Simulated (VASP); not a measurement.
# W (Im-3m) in VASP: notebook

W is run at these levels: PBEsol; tasks: single point, relaxation of cell and atoms.

All numbers are computed with VASP 6.6.1; they aren't measurements. Logs are shortened: lines on timing, memory, paths and dates and some standing lists are left out, and cuts for length are marked.

**1. The cell of the first run**

Symmetry: Im-3m, No. 229, cubic system. Conventional cell: a = 3.154 Å, b = 3.154 Å, c = 3.154 Å, α = 90.00°, β = 90.00°, γ = 90.00°. W (site symmetry m-3m) has 14 W at 2.73 to 3.15 Å within 3.6 Å.

**2. Single point, PBEsol**

File INCAR:

```
SYSTEM = W
  PREC = Accurate
  ENCUT = 520
  EDIFF = 1E-7
  ISMEAR = 0
  SIGMA = 0.3
  LREAL = .FALSE.
  LASPH = .TRUE.
  NELM = 100
  ALGO = Fast
  ISIF = 2
  LWAVE = .FALSE.
  LCHARG = .TRUE.
  GGA = PS
  LELF = .TRUE.
  LVHAR = .TRUE.
  NBANDS = 13
```

File KPOINTS:

```
regular mesh
0
G
  32 32 32
  0 0 0
```

File POSCAR:

```
W
1.0
   -1.5771384938      1.5771384938      1.5771384938
    1.5771384938     -1.5771384938      1.5771384938
    1.5771384938      1.5771384938     -1.5771384938
W
1
Direct
    0.0000000000      0.0000000000      0.0000000000
```

Potentials or basis: VASP PAW PBE potentials, release 64 (W_sv).

Command:

```console
> cat potpaw_PBE.64/W_sv/POTCAR > POTCAR
> mpirun -np 1 vasp_std > vasp.out
```

OUTCAR:

```text
SYSTEM = W
   PREC = Accurate
   ENCUT = 520
   EDIFF = 1E-7
   ISMEAR = 0
   LREAL = .FALSE.
   LASPH = .TRUE.
   NELM = 100
   ISIF = 2
   GGA = PS

 ion  position               nearest neighbor table
   1  0.000  0.000  0.000-

  LATTYP: Found a body centered cubic cell.
 ALAT       =     3.1542769876

  Lattice vectors:

 A1 = (  -1.5771384938,   1.5771384938,   1.5771384938)
 A2 = (   1.5771384938,  -1.5771384938,   1.5771384938)
 A3 = (   1.5771384938,   1.5771384938,  -1.5771384938)

Analysis of symmetry for initial positions (statically):
=====================================================================
 Subroutine PRICEL returns:
 Original cell was already a primitive cell.

 Routine SETGRP: Setting up the symmetry group for a
 body centered cubic supercell.

 Subroutine GETGRP returns: Found 48 space group operations
 (whereof 48 operations were pure point group operations)
 out of a pool of 48 trial point group operations.

The static configuration has the point symmetry O_h .

Analysis of symmetry for dynamics (positions and initial velocities):
=====================================================================
 Subroutine PRICEL returns:
 Original cell was already a primitive cell.

 Routine SETGRP: Setting up the symmetry group for a
 body centered cubic supercell.

 Subroutine GETGRP returns: Found 48 space group operations
 (whereof 48 operations were pure point group operations)
 out of a pool of 48 trial point group operations.

The dynamic configuration has the point symmetry O_h .

 Subroutine INISYM returns: Found 48 space group operations
 (whereof 48 operations are pure point group operations),
 and found     1 'primitive' translations

----------------------------------------------------------------------------------------

                                     Primitive cell

  volume of cell :      15.6917

  direct lattice vectors                    reciprocal lattice vectors
    -1.577138494  1.577138494  1.577138494     0.000000000  0.317029863  0.317029863
     1.577138494 -1.577138494  1.577138494     0.317029863  0.000000000  0.317029863
     1.577138494  1.577138494 -1.577138494     0.317029863  0.317029863  0.000000000

  length of vectors
     2.731684002  2.731684002  2.731684002     0.448347931  0.448347931  0.448347931

  position of ions in fractional coordinates (direct lattice)
     0.000000000  0.000000000  0.000000000

  ion indices of the primitive-cell ions
   primitive index   ion index
                 1           1

----------------------------------------------------------------------------------------

 KPOINTS: regular mesh

Automatic generation of k-mesh.
 Grid dimensions read from file:
 generate k-points for:   32   32   32

 Generating k-lattice:

  Cartesian coordinates                     Fractional coordinates (reciprocal lattice)
     0.000000000  0.009907183  0.009907183     0.031250000  0.000000000  0.000000000
     0.009907183  0.000000000  0.009907183     0.000000000  0.031250000  0.000000000
     0.009907183  0.009907183  0.000000000     0.000000000  0.000000000  0.031250000

  Length of vectors
     0.014010873  0.014010873  0.014010873

  Shift w.r.t. Gamma in fractional coordinates (k-lattice)
     0.000000000  0.000000000  0.000000000

 Subroutine IBZKPT returns following result:
 ===========================================

 Found    897 irreducible k-points:

 Following reciprocal coordinates:
            Coordinates               Weight
  0.000000  0.000000  0.000000      1.000000
  0.031250  0.000000  0.000000     12.000000
  0.062500  0.000000  0.000000     12.000000
  0.093750  0.000000  0.000000     12.000000
  0.125000  0.000000  0.000000     12.000000
  0.156250  0.000000  0.000000     12.000000
[... 16 lines left out ...]
  0.187500  0.031250  0.000000     48.000000
  0.218750  0.031250  0.000000     48.000000
 [... further k-points ...]
   k-points           NKPTS =    897   k-points in BZ     NKDIM =    897   number of bands    NBANDS=     13
   number of dos      NEDOS =    301   number of ions     NIONS =      1
   total plane-waves  NPLWV =   8000
   dimension x,y,z NGX =    20 NGY =   20 NGZ =   20
   dimension x,y,z NGXF=    40 NGYF=   40 NGZF=   40
   ions per type =               1
   NGX,Y,Z   is equivalent  to a cutoff of  12.17, 12.17, 12.17 a.u.
   NGXF,Y,Z  is equivalent  to a cutoff of  24.34, 24.34, 24.34 a.u.
 SYSTEM =  W
   PREC   = accura    normal or accurate (medium, high low for compatibility)
   ISTART =      0    job   : 0-new  1-cont  2-samecut
   ICHARG =      2    charge: 1-file 2-atom 10-const
   ISPIN  =      1    spin polarized calculation?
   LNONCOLLINEAR =      F non collinear calculations
   LSORBIT =      F    spin-orbit coupling
   LASPH  =      T    aspherical Exc in radial PAW
   ENCUT  =  520.0 eV  38.22 Ry    6.18 a.u.   5.08  5.08  5.08*2*pi/ulx,y,z
   NELM   =    100;   NELMIN=  2; NELMDL= -5     # of ELM steps
   EDIFF  = 0.1E-06   stopping-criterion for ELM
   LREAL  =      F    real-space projection
   EDIFFG = 0.1E-05   stopping-criterion for IOM
   NSW    =      0    number of steps for IOM
   IBRION =     -1    ionic relax: 0-MD 1-quasi-New 2-CG
   NFREE  =      0    steps in history (QN), initial steepest desc. (CG)
   ISIF   =      2    stress and relaxation
   ISYM   =      2    0-nonsym 1-usesym 2-fastsym
   POTIM  = 0.5000    time-step for ionic-motion
   TEBEG  =    0.0;   TEEND  =   0.0 temperature during run
   PSTRESS=    0.0 pullay stress
   NELECT =      14.0000    total number of electrons
   NUPDOWN=      -1.0000    fix difference up-down
   EMIN   =  10.00;   EMAX   =-10.00  energy-range for DOS
   EFERMI =   0.00;   METHOD = LEGACY
   ISMEAR =     0;   SIGMA  =   0.30  broadening in eV -4-tet -1-fermi 0-gaus
   EFERMI_NEDOS =   21; number of points for ismear=-14 and -15
   IALGO  =     68    algorithm
   IMIX   =      4    mixing-type and parameters
     AMIX     =   0.40;   BMIX     =  1.00
     AMIX_MAG =   1.60;   BMIX_MAG =  1.00
  volume/ion in A,a.u.               =      15.69       105.89
  Fermi-wavevector in a.u.,A,eV,Ry     =   1.576017  2.978241 33.794571  2.483831
  Thomas-Fermi vector in A             =   2.676914
   LORBIT       =      0    0 simple, 1 ext, 2 COOP (PROOUT), +10 PAW based schemes
   GGA     = PS    functional components
   LHFCALC =     F    Hartree Fock is set to
   AEXX    =    0.0000 exact exchange contribution
   IVDW    =     0    specifies the selected vdW correction
   LEPSILON=     F    determine dielectric tensor
   LRPA    =     F    only Hartree local field effects (RPA)
 non-spin polarized calculation
 RMM-DIIS sequential band-by-band and
 Gauss-broadening in eV      SIGMA  =   0.30
  energy-cutoff  :      520.00
  volume of cell :       15.69
 maximum number of plane-waves:       438
   NGX = 11   NGY = 11   NGZ = 11

 number of electron      14.0000005 magnetization

 Free energy of the ion-electron system (eV)
  ---------------------------------------------------
  ext. energy  EPLUGINS =         0.00000000
  ---------------------------------------------------
  free energy    TOTEN  =       -13.81524868 eV

  energy without entropy =      -13.79370080  energy(sigma->0) =      -13.80447474

 E-fermi :  11.4259     XC(G=0): -13.8184

 val. band max:       11.4245147555   @ k =  -0.1875   0.2500   0.0938
 cond. band min:      11.4280864393   @ k =  -0.1250   0.1875   0.0625
 fundamental gap:      0.0035716838
 Fermi energy:        11.4259101216

 k-point     1 :       0.0000    0.0000    0.0000
  band No.  band energies     occupation
      1     -62.7099      2.00000
      2     -26.2524      2.00000
      3     -26.2524      2.00000
      4     -26.2524      2.00000
      5       1.7125      2.00000
      6      10.1702      2.00000
      7      10.1702      2.00000
      8      10.1702      2.00000
      9      13.6824      0.00000
     10      13.6824      0.00000
     11      25.9865      0.00000
     12      25.9865      0.00000
     13      25.9865      0.00000

 k-point     2 :       0.0312    0.0000    0.0000
  band No.  band energies     occupation
      1     -62.7085      2.00000
      2     -26.2664      2.00000
      3     -26.2568      2.00000
      4     -26.2525      2.00000
      5       1.7609      2.00000
      6      10.1403      2.00000
      7      10.1643      2.00000
      8      10.2168      2.00000
      9      13.6318      0.00000
     10      13.6825      0.00000
     11      26.0292      0.00000
     12      26.0686      0.00000
     13      26.1098      0.00000

 k-point     3 :       0.0625    0.0000    0.0000
  band No.  band energies     occupation
      1     -62.7045      2.00000
      2     -26.3077      2.00000
      3     -26.2696      2.00000
      4     -26.2527      2.00000
      5       1.9046      2.00000
      6      10.0529      2.00000
      7      10.1434      2.00000
      8      10.3558      2.00000
      9      13.4951      0.00000
     10      13.6835      0.00000
     11      26.1514      0.00000
     12      26.3126      0.00000
     13      26.4622      0.00000

 k-point     4 :       0.0938    0.0000    0.0000
  band No.  band energies     occupation
      1     -62.6981      2.00000
      2     -26.3743      2.00000
      3     -26.2903      2.00000
      4     -26.2531      2.00000
      5       2.1383      2.00000
      6       9.9148      2.00000
      7      10.0989      2.00000
      8      10.5860      1.99992
      9      13.3120      0.00000
     10      13.6878      0.00000
     11      26.3345      0.00000
     12      26.7111      0.00000
     13      26.9938      0.00000

 k-point     5 :       0.1250    0.0000    0.0000
  band No.  band energies     occupation
      1     -62.6894      2.00000
      2     -26.4630      2.00000
      3     -26.3182      2.00000
      4     -26.2535      2.00000
      5       2.4530      2.00000
      6       9.7357      2.00000
      7      10.0204      2.00000
      8      10.9048      1.98597
      9      13.1328      0.00000
     10      13.6986      0.00000
     11      26.5423      0.00000
     12      27.2536      0.00000
     13      27.6232      0.00000
[... 257 lines left out ...]
 k-point    22 :       0.1562    0.0312    0.0000
  band No.  band energies     occupation
      1     -62.6720      2.00000
      2     -26.6360      2.00000
      3     -26.3687      2.00000
      4     -26.2596      2.00000
      5       3.0777      2.00000
      6       9.4159      2.00000
      7       9.7954      2.00000
      8      11.5925      0.43224
      9      12.9206      0.00000
     10      13.7706      0.00000
     11      26.8109      0.00000
     12      28.3097      0.00000
     13      28.4903      0.00000

 k-point    23 :       0.1875    0.0312    0.0000
  band No.  band energies     occupation
      1     -62.6593      2.00000
      2     -26.7592      2.00000
      3     -26.4093      2.00000
      4     -26.2604      2.00000
      5       3.5218      2.00000
      6       9.1847      2.00000
      7       9.6509      2.00000
      8      12.1156      0.00115
      9      12.9022      0.00000
     10      13.8206      0.00000
     11      26.7744      0.00000
     12      28.6596      0.00000
     13      29.1277      0.00000

 k-point    24 :       0.2188    0.0312    0.0000
  band No.  band energies     occupation
      1     -62.6458      2.00000
      2     -26.8879      2.00000
      3     -26.4521      2.00000
      4     -26.2612      2.00000
      5       3.9709      2.00000
      6       8.9519      2.00000
      7       9.5337      2.00000
      8      12.7031      0.00000
      9      12.9640      0.00000
     10      13.8858      0.00000
     11      26.5089      0.00000
     12      28.3971      0.00000
     13      30.0150      0.00000

 [... further k-points ...]

------------------------ aborting loop because EDIFF is reached ----------------------------------------

  FORCE on cell =-STRESS in cart. coord.  units (eV):
  Direction    XX          YY          ZZ          XY          YZ          ZX
  --------------------------------------------------------------------------------------
  -------------------------------------------------------------------------------------
  Total        0.0620097      0.0620097      0.0620097     -0.0000000      0.0000000      0.0000000
  in kB        6.3314101      6.3314101      6.3314101     -0.0000000      0.0000000      0.0000000
  external PRESSURE =       6.3314101 kB  Pullay stress =       0.0000000 kB

 VOLUME and BASIS-vectors are now :
 -----------------------------------------------------------------------------
  energy-cutoff  :      520.00
  volume of cell :       15.69
      direct lattice vectors                 reciprocal lattice vectors
    -1.577138494  1.577138494  1.577138494     0.000000000  0.317029863  0.317029863
     1.577138494 -1.577138494  1.577138494     0.317029863  0.000000000  0.317029863
     1.577138494  1.577138494 -1.577138494     0.317029863  0.317029863  0.000000000

 POSITION                                       TOTAL-FORCE (eV/Angst)
 -----------------------------------------------------------------------------------
      0.00000      0.00000      0.00000        -0.000000      0.000000     -0.000000
 -----------------------------------------------------------------------------------
    total drift:                                0.000000     -0.000000      0.000000

  FREE ENERGIE OF THE ION-ELECTRON SYSTEM (eV)
  ---------------------------------------------------
  free  energy   TOTEN  =       -13.8152486835 eV

  energy  without entropy=      -13.7937008036  energy(sigma->0) =      -13.80447474
```

It took 76 s on 1 thread of Intel Xeon 6975P-C (Granite Rapids), shared host; peak memory 0.27 GiB.

What came out:

```yaml
Free_energy: -13.8152 eV
Pressure: 0.6 GPa
Band_gap_on_the_k_mesh: zero (bands 7 and 8 overlap by 6.50 eV)
```

Levels at points of the mesh, in eV from the Fermi level:
```tsv
k point	band 4	band 5	band 6	band 7	band 8	band 9	band 10	band 11
(0.00, 0.00, 0.00)	-37.68	-9.71	-1.26	-1.26	-1.26	2.26	2.26	14.56
(0.50, 0.00, 0.00)	-37.69	-6.36	-3.63	0.73	2.16	3.15	6.26	11.23
(0.50, 0.50, 0.50)	-38.61	-5.94	-5.94	5.25	5.25	5.25	8.33	8.33
```

Caveat: so wide a smearing shifts energies and pressures; the PAW data sets were made with another functional, which shifts forces and pressure a little; spin-orbit coupling is left out, which moves the levels of the heavy elements.

**3. Relaxation of cell and atoms, PBEsol**

This run uses another cell than the first one, of 16.08 Å³/atom.

File INCAR:

```
  ALGO = Fast
  EDIFF = 1E-7
  EDIFFG = -0.005
  ENCUT = 600
  GGA = PS
  IBRION = 2
  ISIF = 3
  ISMEAR = 0
  LASPH = T
  LCHARG = F
  LREAL = F
  LWAVE = F
  NELM = 100
  NSW = 80
  PREC = Accurate
  SIGMA = 0.3
```

File KPOINTS:

```
k-points
0
Gamma
  32 32 32
```

File POSCAR:

```
W
1.0
   -1.5900000000      1.5900000000      1.5900000000
    1.5900000000     -1.5900000000      1.5900000000
    1.5900000000      1.5900000000     -1.5900000000
W
1
Direct
    0.0000000000      0.0000000000      0.0000000000
```

Potentials or basis: VASP PAW PBE potentials, release 64 (W_sv).

Command:

```console
> cat potpaw_PBE.64/W_sv/POTCAR > POTCAR
> mpirun -np 1 vasp_std > vasp.out
```

Run time: 3.5 min. Hardware: 1 thread of Intel Xeon 6975P-C (Granite Rapids), shared host; peak memory 0.33 GiB.

It converged, with:

| Property | Result |
| --- | --- |
| Free energy | -13.8155 eV |
| Relaxed volume | 15.73 Å³/atom |
| Relaxed cell | a = 2.734 Å, b = 2.734 Å, c = 2.734 Å, α = 109.47°, β = 109.47°, γ = 109.47° |
| Space group after relaxing (to 0.1 Å) | Im-3m (No. 229) |
| Energy gained by relaxing | 7.7 meV/atom |
| Ionic steps | 4 |
| Pressure after relaxing | 0.0 GPa |
| Band gap on the k mesh | zero (bands 7 and 8 overlap by 6.48 eV) |

The path:
```csv
step,energy change (eV),largest force (eV/Å),pressure (GPa),volume (Å³)
1,0.0000,0.0000,-6.86,16.08
2,0.0981,0.0000,30.34,14.53
3,-0.0077,0.0000,-0.27,15.74
4,-0.0077,0.0000,-0.01,15.73
```

Final structure:
```yaml
crystal:
  lattice:
    - [-1.57831, 1.57831, 1.57831]
    - [1.57831, -1.57831, 1.57831]
    - [1.57831, 1.57831, -1.57831]
  atoms:
    - { symbol: W, position: [0.00000, 0.00000, 0.00000] }
```

Levels at points of the mesh, in eV from the Fermi level:
| k point | band 3 | band 4 | band 5 | band 6 | band 7 | band 8 | band 9 | band 10 | band 11 |
| --- | --- | --- | --- | --- | --- | --- | --- | --- | --- |
| (0.00, 0.00, 0.00) | -37.68 | -37.68 | -9.70 | -1.25 | -1.25 | -1.25 | 2.25 | 2.25 | 14.56 |
| (0.50, 0.00, 0.00) | -38.12 | -37.69 | -6.35 | -3.62 | 0.72 | 2.15 | 3.14 | 6.24 | 11.52 |
| (0.50, 0.50, 0.50) | -38.61 | -38.61 | -5.92 | -5.92 | 5.23 | 5.23 | 5.23 | 8.31 | 8.31 |

Caveat: so wide a smearing shifts energies and pressures; the PAW data sets were made with another functional, which shifts forces and pressure a little; spin-orbit coupling is left out, which moves the levels of the heavy elements.
